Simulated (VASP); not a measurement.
# Cs4Br (Pm-3m) in VASP: notebook, part 2 of 2

VASP 6.6.1. The steps go on from the part before.

## 4. Relaxation of cell and atoms, PBE

This run uses another cell than the first one, of 86.35 Å³/atom.

INCAR reads:

```
PREC = Accurate
ENCUT = 600
EDIFF = 1E-7
ISMEAR = -1
SIGMA = 0.15
LREAL = F
LASPH = T
NELM = 80
ALGO = Normal
ISIF = 3
LWAVE = F
LCHARG = F
GGA = PE
IBRION = 2
NSW = 80
EDIFFG = -0.001
```

KPOINTS reads:

```
regular mesh
0
Gamma
  6 6 6
```

POSCAR reads:

```
Cs4Br
1.0
    7.5581467883      0.0000000000      0.0000000000
    0.0000000000      7.5581467883      0.0000000000
    0.0000000000      0.0000000000      7.5581467883
Cs Br
4 1
Direct
    0.5000000000      0.0000000000      0.0000000000
    0.0000000000      0.5000000000      0.0000000000
    0.0000000000      0.0000000000      0.5000000000
    0.5000000000      0.5000000000      0.5000000000
    0.0000000000      0.0000000000      0.0000000000
```

Potentials or basis: VASP PAW PBE potentials, release 64 (Cs_sv, Br).

The run is started by

```
> cat potpaw_PBE.64/Cs_sv/POTCAR potpaw_PBE.64/Br/POTCAR > POTCAR
> mpirun -np 1 vasp_std > vasp.out
```

OUTCAR:

```text
PREC = Accurate
   ENCUT = 600
   EDIFF = 1E-7
   ISMEAR = -1
   LREAL = F
   LASPH = T
   NELM = 80
   ISIF = 3
   GGA = PE
   IBRION = 2
   NSW = 80
   EDIFFG = -0.001

 ion  position               nearest neighbor table
   1  0.500  0.000  0.000-
   2  0.000  0.500  0.000-
   3  0.000  0.000  0.500-
   4  0.500  0.500  0.500-
   5  0.000  0.000  0.000-

  LATTYP: Found a simple cubic cell.
 ALAT       =     7.5581467883

  Lattice vectors:

 A1 = (   7.5581467883,   0.0000000000,   0.0000000000)
 A2 = (   0.0000000000,   7.5581467883,   0.0000000000)
 A3 = (   0.0000000000,   0.0000000000,   7.5581467883)

Analysis of symmetry for initial positions (statically):
=====================================================================
 Subroutine PRICEL returns:
 Original cell was already a primitive cell.

 Routine SETGRP: Setting up the symmetry group for a
 simple cubic supercell.

 Subroutine GETGRP returns: Found 48 space group operations
 (whereof 48 operations were pure point group operations)
 out of a pool of 48 trial point group operations.

The static configuration has the point symmetry O_h .

Analysis of symmetry for dynamics (positions and initial velocities):
=====================================================================
 Subroutine PRICEL returns:
 Original cell was already a primitive cell.

 Routine SETGRP: Setting up the symmetry group for a
 simple cubic supercell.

 Subroutine GETGRP returns: Found 48 space group operations
 (whereof 48 operations were pure point group operations)
 out of a pool of 48 trial point group operations.
[... 115 lines left out ...]
   EMIN   =  10.00;   EMAX   =-10.00  energy-range for DOS
   EFERMI =   0.00;   METHOD = LEGACY
   ISMEAR =    -1;   SIGMA  =   0.15  broadening in eV -4-tet -1-fermi 0-gaus
   EFERMI_NEDOS =   21; number of points for ismear=-14 and -15
   IALGO  =     38    algorithm
   IMIX   =      4    mixing-type and parameters
     AMIX     =   0.40;   BMIX     =  1.00
     AMIX_MAG =   1.60;   BMIX_MAG =  1.00
  volume/ion in A,a.u.               =      86.35       582.74
  Fermi-wavevector in a.u.,A,eV,Ry     =   0.758838  1.433996  7.834710  0.575835
  Thomas-Fermi vector in A             =   1.857498
   LORBIT       =      0    0 simple, 1 ext, 2 COOP (PROOUT), +10 PAW based schemes
   GGA     = PE    functional components
   LHFCALC =     F    Hartree Fock is set to
   AEXX    =    0.0000 exact exchange contribution
   IVDW    =     0    specifies the selected vdW correction
   LEPSILON=     F    determine dielectric tensor
   LRPA    =     F    only Hartree local field effects (RPA)
 conjugate gradient relaxation of ions
 non-spin polarized calculation
  energy-cutoff  :      600.00
  volume of cell :      431.76
 maximum number of plane-waves:     14468
   NGX = 31   NGY = 31   NGZ = 31

 number of electron      42.9999997 magnetization

 Free energy of the ion-electron system (eV)
  ---------------------------------------------------
  ext. energy  EPLUGINS =         0.00000000
  ---------------------------------------------------
  free energy    TOTEN  =        -8.55719959 eV

  energy without entropy =       -8.26498376  energy(sigma->0) =       -8.41109167

 E-fermi :   1.0165     XC(G=0):  -5.8462

 val. band max:        0.9656883016   @ k =   0.3333   0.1667   0.0000
 cond. band min:       1.0483162573   @ k =   0.3333   0.1667   0.1667
 fundamental gap:      0.0826279557
 Fermi energy:         1.0165347746

 k-point     1 :       0.0000    0.0000    0.0000
  band No.  band energies     occupation
      1     -22.8111      2.00000
      2     -22.7724      2.00000
      3     -22.7638      2.00000
      4     -22.7638      2.00000
      5     -14.8917      2.00000
      6      -9.6962      2.00000
[... 549 lines left out ...]
     24       1.4713      0.09204
     25       1.8154      0.00968

------------------------ aborting loop because EDIFF is reached ----------------------------------------

  FORCE on cell =-STRESS in cart. coord.  units (eV):
  Direction    XX          YY          ZZ          XY          YZ          ZX
  --------------------------------------------------------------------------------------
  -------------------------------------------------------------------------------------
  Total        0.0046462      0.0046462      0.0046462     -0.0000000      0.0000000     -0.0000000
  in kB        0.0172409      0.0172409      0.0172409     -0.0000000      0.0000000     -0.0000000
  external PRESSURE =       0.0172409 kB  Pullay stress =       0.0000000 kB

 VOLUME and BASIS-vectors are now :
 -----------------------------------------------------------------------------
  energy-cutoff  :      600.00
  volume of cell :      431.76
      direct lattice vectors                 reciprocal lattice vectors
     7.558146788  0.000000000  0.000000000     0.132307565  0.000000000  0.000000000
     0.000000000  7.558146788  0.000000000     0.000000000  0.132307565  0.000000000
     0.000000000  0.000000000  7.558146788     0.000000000  0.000000000  0.132307565

 POSITION                                       TOTAL-FORCE (eV/Angst)
 -----------------------------------------------------------------------------------
      3.77907      0.00000      0.00000         0.000000      0.000000      0.000000
      0.00000      3.77907      0.00000         0.000000      0.000000      0.000000
      0.00000      0.00000      3.77907         0.000000      0.000000      0.000000
      3.77907      3.77907      3.77907         0.000000      0.000000      0.000000
      0.00000      0.00000      0.00000         0.000000      0.000000      0.000000
 -----------------------------------------------------------------------------------
    total drift:                               -0.000000     -0.000000     -0.000000

  FREE ENERGIE OF THE ION-ELECTRON SYSTEM (eV)
  ---------------------------------------------------
  free  energy   TOTEN  =        -8.5571995901 eV

  energy  without entropy=       -8.2649837595  energy(sigma->0) =       -8.41109167

 reached required accuracy - stopping structural energy minimisation
```

OSZICAR:

```text
N       E                     dE             d eps       ncg     rms          rms(c)
DAV:   1     0.363057034540E+03    0.36306E+03   -0.15988E+04  1000   0.143E+03
DAV:   2     0.418106548993E+02   -0.32125E+03   -0.31864E+03  1549   0.234E+02
DAV:   3    -0.793024633233E+01   -0.49741E+02   -0.49588E+02  1034   0.958E+01
DAV:   4    -0.906932034500E+01   -0.11391E+01   -0.11297E+01  1283   0.180E+01
DAV:   5    -0.907961000652E+01   -0.10290E-01   -0.10233E-01  1262   0.151E+00    0.296E+00
DAV:   6    -0.866026466412E+01    0.41935E+00   -0.87269E-01  1068   0.212E+00    0.146E+00
DAV:   7    -0.856052074487E+01    0.99744E-01   -0.49222E-01  1230   0.161E+00    0.853E-01
DAV:   8    -0.855854029905E+01    0.19804E-02   -0.32653E-02  1301   0.695E-01    0.250E-01
DAV:   9    -0.855742031074E+01    0.11200E-02   -0.49960E-02  1212   0.565E-01    0.159E-01
DAV:  10    -0.855722178530E+01    0.19853E-03   -0.11556E-02  1097   0.263E-01    0.698E-02
DAV:  11    -0.855717915440E+01    0.42631E-04   -0.18686E-03  1257   0.120E-01    0.224E-02
DAV:  12    -0.855719853855E+01   -0.19384E-04   -0.11155E-04  1229   0.333E-02    0.754E-03
DAV:  13    -0.855719894712E+01   -0.40857E-06   -0.48648E-05  1314   0.204E-02    0.563E-03
DAV:  14    -0.855719913645E+01   -0.18933E-06   -0.97529E-06  1203   0.776E-03    0.877E-04
DAV:  15    -0.855719929002E+01   -0.15357E-06   -0.20980E-06   982   0.197E-03    0.604E-04
DAV:  16    -0.855719940031E+01   -0.11028E-06   -0.12786E-06   696   0.142E-03    0.536E-04
DAV:  17    -0.855719951528E+01   -0.11498E-06   -0.86361E-07   645   0.597E-04    0.317E-04
DAV:  18    -0.855719959010E+01   -0.74811E-07   -0.61406E-07   641   0.288E-04
   1 F= -.85571996E+01 E0= -.84110917E+01  d E =-.855720E+01
```

CONTCAR:

```text
Cs4Br
   1.00000000000000
     7.5581467883000002    0.0000000000000000    0.0000000000000000
     0.0000000000000000    7.5581467883000002    0.0000000000000000
     0.0000000000000000    0.0000000000000000    7.5581467883000002
  Cs              Br
     4     1
Direct
     0.5000000000000000    0.0000000000000000    0.0000000000000000
     0.0000000000000000    0.5000000000000000    0.0000000000000000
     0.0000000000000000    0.0000000000000000    0.5000000000000000
     0.5000000000000000    0.5000000000000000    0.5000000000000000
     0.0000000000000000    0.0000000000000000    0.0000000000000000

  0.00000000E+00  0.00000000E+00  0.00000000E+00
  0.00000000E+00  0.00000000E+00  0.00000000E+00
  0.00000000E+00  0.00000000E+00  0.00000000E+00
  0.00000000E+00  0.00000000E+00  0.00000000E+00
  0.00000000E+00  0.00000000E+00  0.00000000E+00
```

Wall time 2.1 min (1 thread of AMD EPYC 9R45 (Zen 5), shared host); peak memory 0.6 GiB.

Results:

```yaml
Free_energy: -8.5572 eV
Pressure_after_relaxing: 0.0 GPa
Band_gap_on_the_k_mesh: zero (an odd number of electrons rules out a gap without spin polarisation)
```

Final structure:
```
CELL_PARAMETERS angstrom
7.55815 0.00000 0.00000
0.00000 7.55815 0.00000
0.00000 0.00000 7.55815
ATOMIC_POSITIONS crystal
Cs 0.50000 0.00000 0.00000
Cs 0.00000 0.50000 0.00000
Cs 0.00000 0.00000 0.50000
Cs 0.50000 0.50000 0.50000
Br 0.00000 0.00000 0.00000
```

Caveat: the relaxation stopped at its first step, so nothing moved; spin-orbit coupling is left out, which moves the levels of the heavy elements.

## 5. Summary

```tsv
task	cell	k mesh	cutoff (eV)	smearing	gap on the mesh (eV)	pressure (GPa)
relaxation of cell and atoms	relaxed from a = 5.539 Å, 5 atoms	4 × 4 × 4	600	gaussian 0.1 eV	none	0.0
single point	a = 7.558 Å, 5 atoms	6 × 6 × 6	520	fermi-dirac 0.15 eV	none	0.0
relaxation of cell and atoms	relaxed from a = 7.558 Å, 5 atoms	6 × 6 × 6	600	fermi-dirac 0.15 eV	none	0.0
```

Alike in all rows: level PBE; potentials or basis VASP PAW PBE potentials, release 64 (Cs_sv, Br); no spin polarisation.

Caveats: spin-orbit coupling is left out, which moves the levels of the heavy elements; the volume moved by over 15 % at a fixed basis, so the end points are rough (at least some runs); the relaxation stopped at its first step, so nothing moved (at least some runs).

Absolute energies hang on the potentials; compare differences alone.

The gap in the log of VASP goes by the Fermi energy; the results here count the filled bands.